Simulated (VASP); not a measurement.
The system is MgO (rocksalt type).

```
Mg O
1.0
     0.00000    2.15443    2.15443
     2.15443    0.00000    2.15443
     2.15443    2.15443    0.00000
Mg O
1 1
Direct
  0.00000 0.00000 0.00000
  0.50000 0.50000 0.50000
```

* Program: VASP 6.6.1
* Task: relaxation of cell and atoms
* Functional: LDA
* Potentials or basis: VASP PAW LDA potentials, release 64 (Mg, O)
* Cutoff: 600 eV
* k mesh: 13 × 13 × 13
* Occupations: fermi-dirac, width 0.02 eV
* Spin: no spin polarisation

At the start: pressure -16.6 GPa; volume 10.00 Å³/atom.

Problem. How do energy, volume and symmetry change on relaxing?

Solution. Over 3 steps the energy falls by 63.5 meV/atom and the volume is 8.89 Å³/atom (-11.1 %); space group Fm-3m (No. 225, to 0.1 Å) before and after.

Step by step:
| step | energy change (eV) | largest force (eV/Å) | pressure (GPa) | volume (Å³) |
| --- | --- | --- | --- | --- |
| 1 | 0.0000 | 0.0000 | -16.57 | 20.00 |
| 2 | -0.1138 | 0.0000 | 6.96 | 17.15 |
| 3 | -0.1270 | 0.0000 | 0.04 | 17.78 |

Final structure:
```yaml
crystal:
  lattice:
    - [0.00000, 2.07143, 2.07143]
    - [2.07143, 0.00000, 2.07143]
    - [2.07143, 2.07143, 0.00000]
  atoms:
    - { symbol: Mg, position: [0.00000, 0.00000, 0.00000] }
    - { symbol: O, position: [0.50000, 0.50000, 0.50000] }
```

Cost: the LDA cell relaxation behind this (2 atoms in its input) took 11 s of wall time on one MPI rank of Intel Xeon (Emerald Rapids). Launch command: `mpirun -np 1 vasp_std > vasp.out`. The host was shared, so the time is rough.
